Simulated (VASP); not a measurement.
# EuNbTe4 (F-43m) in VASP: single point with PBE

Aim: the single point of EuNbTe4 with PBE.

Program: VASP 6.6.1. These are calculated values, not measurements. Logs are shortened: lines on timing, memory, paths and dates and some standing lists are left out, and cuts for length are marked.

## 1. The cell of the first run

Symmetry: F-43m, No. 216, cubic system. The conventional cell has a = 8.888 Å, b = 8.888 Å, c = 8.888 Å, α = 90.00°, β = 90.00°, γ = 90.00°. Within 4.8 Å of Eu (site symmetry -43m) lie 12 Te at 3.69 Å and 4 Nb at 3.85 Å. Within 4.8 Å of Nb (site symmetry -43m) lie 12 Te at 3.68 Å and 4 Eu at 3.85 Å. Te (site symmetry 3m) has 6 Te at 3.14 to 3.15 Å and 3 Nb at 3.68 Å and 3 Eu at 3.69 Å within 4.1 Å.

## 2. Single point, PBE, collinear spin, ferromagnetic start

The input, INCAR:

```
SYSTEM = EuNbTe4
  PREC = Accurate
  ENCUT = 520
  EDIFF = 1E-6
  ISMEAR = 0
  SIGMA = 0.1
  LREAL = .False.
  LASPH = .True.
  NELM = 150
  ALGO = Normal
  ISIF = 2
  LWAVE = .False.
  LCHARG = .True.
  ISPIN = 2
  MAGMOM = 7 0 0 0 0 0
  LORBIT = 11
  LMAXMIX = 6
  GGA = PE
  LELF = .True.
  LVHAR = .True.
  NBANDS = 40
```

The input, KPOINTS:

```
Automatic mesh
0
Gamma
  4 4 4
  0 0 0
```

The input, POSCAR:

```
EuNbTe4
1.0
    0.0000000000      4.4439938100      4.4439938100
    4.4439938100      0.0000000000      4.4439938100
    4.4439938100      4.4439938100      0.0000000000
Eu Nb Te
1 1 4
Direct
    0.7500000000      0.7500000000      0.7500000000
    0.0000000000      0.0000000000      0.0000000000
    0.3747620000      0.3747620000      0.8757140000
    0.8757140000      0.3747620000      0.3747620000
    0.3747620000      0.3747620000      0.3747620000
    0.3747620000      0.8757140000      0.3747620000
```

Potentials or basis: VASP PAW PBE potentials, release 64 (Eu, Nb_sv, Te).

On the command line:

```console
cat potpaw_PBE.64/Eu/POTCAR potpaw_PBE.64/Nb_sv/POTCAR potpaw_PBE.64/Te/POTCAR > POTCAR
mpirun -np 1 vasp_std > vasp.out
```

OUTCAR:

```text
SYSTEM = EuNbTe4
   PREC = Accurate
   ENCUT = 520
   EDIFF = 1E-6
   ISMEAR = 0
   LREAL = .False.
   LASPH = .True.
   NELM = 150
   ISIF = 2
   ISPIN = 2
   LORBIT = 11
   GGA = PE

 ion  position               nearest neighbor table
   1  0.750  0.750  0.750-
   2  0.000  0.000  0.000-
   3  0.375  0.375  0.876-   4 3.14   5 3.14   6 3.14   6 3.15   4 3.15   5 3.15
   4  0.876  0.375  0.375-   3 3.14   5 3.14   6 3.14   6 3.15   3 3.15   5 3.15
   5  0.375  0.375  0.375-   3 3.14   4 3.14   6 3.14   4 3.15   6 3.15   3 3.15
   6  0.375  0.876  0.375-   3 3.14   4 3.14   5 3.14   4 3.15   3 3.15   5 3.15

  LATTYP: Found a face centered cubic cell.
 ALAT       =     8.8879876200

  Lattice vectors:

 A1 = (   0.0000000000,   4.4439938100,   4.4439938100)
 A2 = (   4.4439938100,   0.0000000000,   4.4439938100)
 A3 = (   4.4439938100,   4.4439938100,   0.0000000000)

Analysis of symmetry for initial positions (statically):
=====================================================================
 Subroutine PRICEL returns:
 Original cell was already a primitive cell.

 Routine SETGRP: Setting up the symmetry group for a
 face centered cubic supercell.

 Subroutine GETGRP returns: Found 24 space group operations
 (whereof 24 operations were pure point group operations)
 out of a pool of 48 trial point group operations.

The static configuration has the point symmetry T_d .

Analysis of symmetry for dynamics (positions and initial velocities):
=====================================================================
 Subroutine PRICEL returns:
 Original cell was already a primitive cell.

 Routine SETGRP: Setting up the symmetry group for a
 face centered cubic supercell.

 Subroutine GETGRP returns: Found 24 space group operations
 (whereof 24 operations were pure point group operations)
 out of a pool of 48 trial point group operations.

The dynamic configuration has the point symmetry T_d .

Analysis of structural, dynamic, and magnetic symmetry:
=====================================================================
 Subroutine PRICEL returns:
 Original cell was already a primitive cell.

 Routine SETGRP: Setting up the symmetry group for a
 face centered cubic supercell.

 Subroutine GETGRP returns: Found 24 space group operations
 (whereof 24 operations were pure point group operations)
 out of a pool of 48 trial point group operations.

The overall configuration has the point symmetry T_d .

 Subroutine INISYM returns: Found 24 space group operations
 (whereof 24 operations are pure point group operations),
 and found     1 'primitive' translations

----------------------------------------------------------------------------------------

                                     Primitive cell

  volume of cell :     175.5296

  direct lattice vectors                    reciprocal lattice vectors
     0.000000000  4.443993810  4.443993810    -0.112511408  0.112511408  0.112511408
     4.443993810  0.000000000  4.443993810     0.112511408 -0.112511408  0.112511408
     4.443993810  4.443993810  0.000000000     0.112511408  0.112511408 -0.112511408

  length of vectors
     6.284756317  6.284756317  6.284756317     0.194875475  0.194875475  0.194875475

  position of ions in fractional coordinates (direct lattice)
     0.750000000  0.750000000  0.750000000
     0.000000000  0.000000000  0.000000000
     0.374762000  0.374762000  0.875714000
     0.875714000  0.374762000  0.374762000
     0.374762000  0.374762000  0.374762000
     0.374762000  0.875714000  0.374762000

  ion indices of the primitive-cell ions
   primitive index   ion index
                 1           1
[... 32 lines left out ...]
 Following reciprocal coordinates:
            Coordinates               Weight
  0.000000  0.000000  0.000000      1.000000
  0.250000  0.000000  0.000000      8.000000
  0.500000  0.000000  0.000000      4.000000
  0.250000  0.250000  0.000000      6.000000
  0.500000  0.250000  0.000000     24.000000
 -0.250000  0.250000  0.000000     12.000000
  0.500000  0.500000  0.000000      3.000000
 -0.250000  0.500000  0.250000      6.000000
   k-points           NKPTS =      8   k-points in BZ     NKDIM =      8   number of bands    NBANDS=     40
   number of dos      NEDOS =    301   number of ions     NIONS =      6
   total plane-waves  NPLWV = 110592
   dimension x,y,z NGX =    48 NGY =   48 NGZ =   48
   dimension x,y,z NGXF=    96 NGYF=   96 NGZF=   96
   ions per type =               1   1   4
   NGX,Y,Z   is equivalent  to a cutoff of  12.70, 12.70, 12.70 a.u.
   NGXF,Y,Z  is equivalent  to a cutoff of  25.39, 25.39, 25.39 a.u.
 SYSTEM =  EuNbTe4
   PREC   = accura    normal or accurate (medium, high low for compatibility)
   ISTART =      0    job   : 0-new  1-cont  2-samecut
   ICHARG =      2    charge: 1-file 2-atom 10-const
   ISPIN  =      2    spin polarized calculation?
   LNONCOLLINEAR =      F non collinear calculations
   LSORBIT =      F    spin-orbit coupling
   LASPH  =      T    aspherical Exc in radial PAW
   ENCUT  =  520.0 eV  38.22 Ry    6.18 a.u.  11.69 11.69 11.69*2*pi/ulx,y,z
   NELM   =    150;   NELMIN=  2; NELMDL= -5     # of ELM steps
   EDIFF  = 0.1E-05   stopping-criterion for ELM
   LREAL  =      F    real-space projection
   EDIFFG = 0.1E-04   stopping-criterion for IOM
   NSW    =      0    number of steps for IOM
   IBRION =     -1    ionic relax: 0-MD 1-quasi-New 2-CG
   NFREE  =      0    steps in history (QN), initial steepest desc. (CG)
   ISIF   =      2    stress and relaxation
   ISYM   =      2    0-nonsym 1-usesym 2-fastsym
   POTIM  = 0.5000    time-step for ionic-motion
   TEBEG  =    0.0;   TEEND  =   0.0 temperature during run
   PSTRESS=    0.0 pullay stress
   NELECT =      54.0000    total number of electrons
   NUPDOWN=      -1.0000    fix difference up-down
   EMIN   =  10.00;   EMAX   =-10.00  energy-range for DOS
   EFERMI =   0.00;   METHOD = LEGACY
   ISMEAR =     0;   SIGMA  =   0.10  broadening in eV -4-tet -1-fermi 0-gaus
   EFERMI_NEDOS =   21; number of points for ismear=-14 and -15
   IALGO  =     38    algorithm
   IMIX   =      4    mixing-type and parameters
     AMIX     =   0.40;   BMIX     =  1.00
     AMIX_MAG =   1.60;   BMIX_MAG =  1.00
  volume/ion in A,a.u.               =      29.25       197.42
  Fermi-wavevector in a.u.,A,eV,Ry     =   1.105154  2.088437 16.617672  1.221364
  Thomas-Fermi vector in A             =   2.241637
   LORBIT       =     11    0 simple, 1 ext, 2 COOP (PROOUT), +10 PAW based schemes
   GGA     = PE    functional components
   LHFCALC =     F    Hartree Fock is set to
   AEXX    =    0.0000 exact exchange contribution
   IVDW    =     0    specifies the selected vdW correction
   LEPSILON=     F    determine dielectric tensor
   LRPA    =     F    only Hartree local field effects (RPA)
 spin polarized calculation
 Gauss-broadening in eV      SIGMA  =   0.10
  energy-cutoff  :      520.00
  volume of cell :      175.53
 maximum number of plane-waves:      4766
 NGX is ok and might be reduce to    48
   NGX = 23   NGY = 23   NGZ = 23

 number of electron      54.0000000 magnetization       9.1469361

 number of electron      54.0000000 magnetization      10.4618999

 Free energy of the ion-electron system (eV)
  ---------------------------------------------------
  ext. energy  EPLUGINS =         0.00000000
  ---------------------------------------------------
  free energy    TOTEN  =       -31.25962703 eV

  energy without entropy =      -31.22874924  energy(sigma->0) =      -31.24418813

 E-fermi :   7.3761     XC(G=0):  -9.9299

 val. band max:        7.3520029421   @ k =   0.2500   0.0000   0.0000
 cond. band min:       7.3868150564   @ k =   0.5000   0.0000   0.0000
 fundamental gap:      0.0348121143
 Fermi energy:         7.3760931353

 spin component 1

 k-point     1 :       0.0000    0.0000    0.0000
  band No.  band energies     occupation
      1     -48.5547      1.00000
      2     -34.4768      1.00000
      3     -24.7305      1.00000
      4     -24.7305      1.00000
      5     -24.7305      1.00000
      6     -13.2642      1.00000
[... 325 lines left out ...]
     38       8.8856      0.00000
     39      10.0740      0.00000
 Fermi energy:         7.3760931353

 spin component 2

 k-point     1 :       0.0000    0.0000    0.0000
  band No.  band energies     occupation
      1     -46.9732      1.00000
      2     -31.3270      1.00000
      3     -22.9171      1.00000
      4     -22.9171      1.00000
      5     -22.9171      1.00000
      6     -10.9501      1.00000
[... 325 lines left out ...]
     38      11.6066      0.00000
     39      11.6386      0.00000
 [bands above 39 left out]

------------------------ aborting loop because EDIFF is reached ----------------------------------------

  FORCE on cell =-STRESS in cart. coord.  units (eV):
  Direction    XX          YY          ZZ          XY          YZ          ZX
  --------------------------------------------------------------------------------------
  -------------------------------------------------------------------------------------
  Total        2.4087124      2.4087124      2.4087124      0.0000000      0.0000000      0.0000000
  in kB       21.9859480     21.9859480     21.9859480      0.0000000      0.0000000      0.0000000
  external PRESSURE =      21.9859480 kB  Pullay stress =       0.0000000 kB

 VOLUME and BASIS-vectors are now :
 -----------------------------------------------------------------------------
  energy-cutoff  :      520.00
  volume of cell :      175.53
      direct lattice vectors                 reciprocal lattice vectors
     0.000000000  4.443993810  4.443993810    -0.112511408  0.112511408  0.112511408
     4.443993810  0.000000000  4.443993810     0.112511408 -0.112511408  0.112511408
     4.443993810  4.443993810  0.000000000     0.112511408  0.112511408 -0.112511408

 POSITION                                       TOTAL-FORCE (eV/Angst)
 -----------------------------------------------------------------------------------
      6.66599      6.66599      6.66599         0.000000      0.000000      0.000000
      0.00000      0.00000      0.00000         0.000000      0.000000      0.000000
      5.55711      5.55711      3.33088         0.036869      0.036869     -0.036869
      3.33088      5.55711      5.55711        -0.036869      0.036869      0.036869
      3.33088      3.33088      3.33088        -0.036869     -0.036869     -0.036869
      5.55711      3.33088      5.55711         0.036869     -0.036869      0.036869
 -----------------------------------------------------------------------------------
    total drift:                               -0.000000     -0.000000     -0.000000

  FREE ENERGIE OF THE ION-ELECTRON SYSTEM (eV)
  ---------------------------------------------------
  free  energy   TOTEN  =       -31.2596270296 eV

  energy  without entropy=      -31.2287492396  energy(sigma->0) =      -31.24418813

 total charge

# of ion       s       p       d       f       tot
--------------------------------------------------
    1        2.029   5.724   0.290   6.669  14.712
    2        2.121   5.893   2.569   0.000  10.583
    3        1.444   1.821   0.065   0.000   3.329
    4        1.444   1.821   0.065   0.000   3.329
    5        1.444   1.821   0.065   0.000   3.329
    6        1.444   1.821   0.065   0.000   3.329
--------------------------------------------------
tot          9.925  18.901   3.117   6.669  38.612

 magnetization (x)

# of ion       s       p       d       f       tot
--------------------------------------------------
    1       -0.003  -0.103   0.138   6.648   6.681
    2        0.074   0.022   2.265   0.000   2.362
    3        0.000  -0.107   0.007   0.000  -0.100
    4        0.000  -0.107   0.007   0.000  -0.100
    5        0.000  -0.107   0.007   0.000  -0.100
    6        0.000  -0.107   0.007   0.000  -0.100
--------------------------------------------------
tot          0.072  -0.509   2.433   6.648   8.645
```

Wall time 5.2 min (1 thread of Intel Xeon Platinum 8559C (Emerald Rapids), shared host); peak memory 0.47 GiB.

What came out:

```
Free energy                                           : -31.2596 eV
Pressure                                              : 2.2 GPa
Largest force                                         : 0.064 eV/Å
Net moment                                            : 10.46 μB per cell
Site moments                                          : Eu +6.68; Nb +2.36; Te -0.10 μB
Valence electrons inside the program's atomic spheres : Eu 14.71; Nb 10.58; Te 3.33
```

Forces on the atoms (eV/Å):
```
Eu   0.000  0.000  0.000
Nb   0.000  0.000  0.000
Te   0.037  0.037 -0.037
Te  -0.037  0.037  0.037
Te  -0.037 -0.037 -0.037
Te   0.037 -0.037  0.037
```

Levels at points of the mesh, in eV from the Fermi level:
Spin up:
| k point | band 28 | band 29 | band 30 | band 31 | band 32 | band 33 | band 34 | band 35 | band 36 | band 37 |
| --- | --- | --- | --- | --- | --- | --- | --- | --- | --- | --- |
| (0.00, 0.00, 0.00) | -0.56 | -0.55 | 0.15 | 0.15 | 1.20 | 1.20 | 1.20 | 1.24 | 1.24 | 1.24 |
| (0.50, 0.00, 0.00) | -0.62 | -0.57 | -0.39 | -0.39 | -0.15 | 0.01 | 0.01 | 1.28 | 1.55 | 1.55 |
| (0.50, 0.50, 0.00) | -0.60 | -0.57 | -0.55 | -0.55 | -0.54 | -0.26 | 0.58 | 1.24 | 1.41 | 1.41 |
Spin down:
| k point | band 20 | band 21 | band 22 | band 23 | band 24 | band 25 |
| --- | --- | --- | --- | --- | --- | --- |
| (0.00, 0.00, 0.00) | 0.96 | 0.96 | 0.96 | 1.22 | 1.22 | 1.22 |
| (0.50, 0.00, 0.00) | -2.60 | -2.53 | -0.15 | 1.07 | 1.17 | 1.17 |
| (0.50, 0.50, 0.00) | -2.64 | -2.62 | -2.60 | 0.92 | 0.92 | 1.33 |

Caveat: spin-orbit coupling is left out, which moves the levels of the heavy elements; a cell with one magnetic atom can't hold antiferromagnetic order, which such compounds often take; without U or exact exchange the f levels are misplaced, which can close gaps and shift moments and volumes.
